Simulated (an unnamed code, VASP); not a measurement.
**GaGe in VASP and in the unnamed code**

POSCAR

```
GaGe
1.0
    0.0000000000      2.8978440000      2.8978440000
    2.8978440000      0.0000000000      2.8978440000
    2.8978440000      2.8978440000      0.0000000000
Ge Ga
1 1
Direct
    0.0000000000      0.0000000000      0.0000000000
    0.2500000000      0.2500000000      0.2500000000
```

File INCAR.step1:

```
PREC = Accurate
ENCUT = 600
EDIFF = 1E-5
ISMEAR = -1
SIGMA = 0.05
LREAL = F
LASPH = T
NELM = 60
ALGO = Normal
LWAVE = T
LCHARG = F
GGA = PE
NBANDS = 20
```

INCAR.step2

```
PREC = Accurate
ENCUT = 600
EDIFF = 1E-6
ISMEAR = -1
SIGMA = 0.05
LREAL = F
LASPH = T
NELM = 60
ALGO = Normal
ISIF = 3
LWAVE = F
LCHARG = F
GGA = PE
LHFCALC = T
AEXX = 0.25
HFSCREEN = 0.3
PRECFOCK = Normal
IBRION = 2
NSW = 60
EDIFFG = -0.01
ISTART = 1
```

Contents of KPOINTS:

```
Automatic mesh
0
Gamma
  4 4 4
```

File input:

```
crystal:
  lattice:
    - [0.0, 2.897844, 2.897844]
    - [2.897844, 0.0, 2.897844]
    - [2.897844, 2.897844, 0.0]
  atoms:
    - { symbol: Ge, position: [0.0, 0.0, 0.0] }
    - { symbol: Ga, position: [0.25, 0.25, 0.25] }
hamiltonian:
  xc: { exchange: pbe, correlation: pbe, exx: { coeff: 0.25, omega: 0.3 } }
  pseudopotentials: { kind: paw }
kpoints:
  mp_grid: { grid: [4, 4, 4] }
scf:
  occupations: { method: fermi_dirac, width: 0.05 }
output:
  forces: true
  stress: true
  eigenvalues: true
  write_density: true
  write_potential: true
  elf: true
  volumetric_format: npy
relax:
  f_tol: 0.01
  max_steps: 40
  cell: { stress_tol: 0.05 }
```

Alike in both runs: task relaxation of cell and atoms; functional PBE-based screened hybrid with 25 % exact exchange with a share of 0.25 of exact exchange and HFSCREEN = 0.3; k mesh 4 × 4 × 4; occupations fermi-dirac, width 0.05 eV; no spin polarisation.

```csv
,VASP,unnamed code
version,VASP 6.6.1,unnamed code
potentials or method,"VASP PAW PBE potentials, release 64 (Ge_d, Ga_d)",unnamed-code PAW
plane-wave cutoff (eV),600,420
valence electrons in the cell,27,27
```

```tsv
	VASP	unnamed code	unnamed code less VASP
gap on the k mesh at the Fermi level, each at its own relaxed structure (eV)	none	none	-
relaxed volume (Å³/atom)	23.68	23.65	-0.028
relaxed length of the cell vector where the two differ most in proportion (Å)	4.061	4.060	-0.0016
```

VASP's potentials were made for PBE, not for PBE-based screened hybrid with 25 % exact exchange. A gap of «none» marks a metal or a gap that the smearing closes.

The k mesh is coarse, so the values compare programs but aren't converged. Noted on the unnamed code's run: the plane-wave basis is chosen anew once the cell has moved, so the energies of steps on either side of that aren't comparable.

Cost of the runs:

|  | VASP | unnamed code |
| --- | --- | --- |
| wall time | not given | 34 s |
| run on | 1 core | 2 threads |
| processor | Intel Xeon Platinum 8259CL (Skylake/Cascade Lake) | AMD EPYC 7R13 (Zen 3) |
| GPUs | none | 1 NVIDIA H100 GPU |
| launch command | `mpirun -np 1 vasp_std > vasp.out` | not recorded |

Each time is that of a single run on a host shared with other jobs, which can slow it. The unnamed code's time covers its whole relaxation, of 4 steps. The unnamed code was a development build.
